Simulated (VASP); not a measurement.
Runs of VASP 6.6.1 on Ti. The structure is that of space group Fm-3m (No. 225), or close to it. The cells are those of the table. This isn't the form of Ti at room conditions, which is hcp.

| cell | gap on the mesh (eV) | pressure (GPa) |
| --- | --- | --- |
| a = 2.852 Å, angles 60.0°, 1 atom | none | 6.0 |
| a = 2.832 Å, angles 60.0°, 1 atom | none | (a) |
| a = 2.812 Å, angles 60.0°, 1 atom | none | 12.3 |
| a = 2.871 Å, angles 60.0°, 1 atom | none | 3.1 |

Alike in all rows: task single point; level PBE0; potentials or basis VASP PAW PBE potentials, release 64 (Ti_sv); no spin polarisation; k mesh 6 × 6 × 6; cutoff (eV) 520; smearing fermi-dirac 0.05 eV.

Question: Estimate the missing entries.

Answer: (a) 8.9.

Caveats: all runs use coarse meshes; the PAW data sets were made with another functional, which shifts forces and pressure a little.

A gap of «none» marks levels without a gap at the run's occupations.

Time and hardware: 4 timed runs behind this (PBE0 single point) took 5.8 to 8.3 min of wall time each, on one MPI rank of AMD EPYC 9R45 (Zen 5). Launch command: `mpirun -np 1 vasp_std > vasp.out`. The hosts were shared with other jobs, which can slow a run.
